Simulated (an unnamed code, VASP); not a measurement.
**LaO4 in VASP and in the unnamed code**

```
La O
1.0
     4.07470    0.00000    0.00000
     0.00000    4.07470    0.00000
     0.00000    0.00000    6.63897
La O
1 4
Direct
  0.50000 0.50000 0.00000
  0.50000 0.50000 0.40836
  0.50000 0.50000 0.59164
  0.00000 0.50000 0.84794
  0.50000 0.00000 0.15206
```

Alike in both runs: functional PBE; k mesh 4 × 4 × 4; occupations gaussian, width 0.1 eV; no spin polarisation.

The unnamed code relaxed the structure, and its values are those at the end. VASP's run is a single point on that final structure, the one shown.

|  | VASP | unnamed code |
| --- | --- | --- |
| version | VASP 6.6.1 | unnamed code |
| potentials or method | VASP PAW PBE potentials, release 64 (La, O) | scalar-relativistic, plane waves, PAW |
| plane-wave cutoff (eV) | 520 | 420 |
| valence electrons in the cell | 35 | 35 |

|  | VASP | unnamed code | unnamed code less VASP |
| --- | --- | --- | --- |
| gap on the k mesh at the Fermi level (eV) | none | none | - |
| pressure (GPa) | 0.5 | 0.0 | -0.47 |
| rms of the force components (eV/Å) | 0.436 | 0.007 | -0.4287 |

A gap of «none» marks a metal or a gap that the smearing closes. The functional is the same, so the differences come from potentials, cutoffs and numerics.

The k mesh is coarse, so the values compare programs but aren't converged. Neither program's run includes spin-orbit coupling. Noted on VASP's run: the standard files for N, O and F lose accuracy on very short bonds.

Run times:

|  | VASP | unnamed code |
| --- | --- | --- |
| wall time | not given | 87 s |
| run on | 1 core | 1 thread |
| processor | Intel Xeon 8259CL | AMD EPYC 7R43 (Zen 3) |
| launch command | `mpirun -np 1 vasp_std > vasp.out` | `dft run input.yaml --threads 1 --pin off --max-ram 2560MiB --backend cpu --events-out ev --progress --plain --runs-dir out` |

Each time is that of a single run on a shared host, so it is rough. The unnamed code's time covers its whole relaxation, of 22 steps. The unnamed code was a development build.
